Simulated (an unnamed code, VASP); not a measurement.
# One calculation of PCS4, two programs

File INCAR:

```
PREC = Accurate
ENCUT = 600
EDIFF = 1E-7
ISMEAR = 0
SIGMA = 0.1
LREAL = F
LASPH = T
NELM = 60
ALGO = Normal
ISIF = 3
LWAVE = F
LCHARG = F
GGA = PE
IVDW = 12
IBRION = 2
NSW = 90
EDIFFG = -0.04
```

File KPOINTS:

```
regular mesh
0
Gamma
  4 4 4
```

Contents of POSCAR:

```
PCS4
1.0
   -3.0392768300      3.0392768300      3.6705188100
    3.0392768300     -3.0392768300      3.6705188100
    3.0392768300      3.0392768300     -3.6705188100
P C S
1 1 4
Direct
    0.0000000000      0.0000000000      0.0000000000
    0.5000000000      0.5000000000      0.0000000000
    0.5000000000      0.5000000000      0.5000000000
    0.0000000000      0.0000000000      0.5000000000
    0.5000000000      0.0000000000      0.0000000000
    0.0000000000      0.5000000000      0.0000000000
```

Input for the unnamed code:

```yaml
crystal:
  lattice:
    - [-3.03927683, 3.03927683, 3.67051881]
    - [3.03927683, -3.03927683, 3.67051881]
    - [3.03927683, 3.03927683, -3.67051881]
  atoms:
    - { symbol: P, position: [0.0, 0.0, 0.0] }
    - { symbol: C, position: [0.5, 0.5, 0.0] }
    - { symbol: S, position: [0.5, 0.5, 0.5] }
    - { symbol: S, position: [0.0, 0.0, 0.5] }
    - { symbol: S, position: [0.5, 0.0, 0.0] }
    - { symbol: S, position: [0.0, 0.5, 0.0] }
basis:
  ecutwfc: 420
kpoints:
  mp_grid: { grid: [4, 4, 4] }
hamiltonian:
  xc: pbe
  dispersion: d3bj
scf:
  occupations: { method: gaussian, width: 0.1 }
  lower_state_search: "off"
output:
  forces: true
  stress: true
  eigenvalues: true
relax:
  adjacent_minimum: "off"
  f_tol: 0.04
  max_steps: 70
  cell: { stress_tol: 0.4 }
```

Alike in both runs: task relaxation of cell and atoms; functional PBE; dispersion D3(BJ); k mesh 4 × 4 × 4; occupations gaussian, width 0.1 eV; no spin polarisation.

```csv
,VASP,unnamed code
version,VASP 6.6.1,unnamed code
potentials or method,"VASP PAW PBE potentials, release 64 (P, C, S), cutoff 600 eV","scalar-relativistic, plane waves, PAW"
valence electrons in the cell,33,33
```

|  | VASP | unnamed code | unnamed code less VASP |
| --- | --- | --- | --- |
| gap on the k mesh at the Fermi level, each at its own relaxed structure (eV) | none | none | - |
| relaxed volume (Å³/atom) | 15.20 | 15.23 | +0.036 |
| relaxed length of the cell vector where the two differ most in proportion (Å) | 4.939 | 4.941 | +0.0018 |

A gap of «none» marks a metal or a gap that the smearing closes. The unnamed code's warnings: dispersion switch in reach, relaxed geometry near dispersion switch.

The k mesh is coarse, so the values compare programs but aren't converged. Noted on VASP's run: the volume moved by over 15 %.

How long it took:

|  | unnamed code | VASP |
| --- | --- | --- |
| wall time | 19 s | not given |
| run on | 1 thread | 1 core |
| processor | Intel Xeon at 2.7 GHz | Intel Xeon 6975P-C (Granite Rapids) |
| launch command | `dft run input.yaml --threads 1 --pin off --max-ram 2560MiB --backend cpu --events-out ev --progress --plain --runs-dir out` | `mpirun -np 1 vasp_std > vasp.out` |

Each run was timed once on a host shared with other jobs, which can slow it. The unnamed code's time covers its whole relaxation, of 6 steps. The unnamed code was a development build.
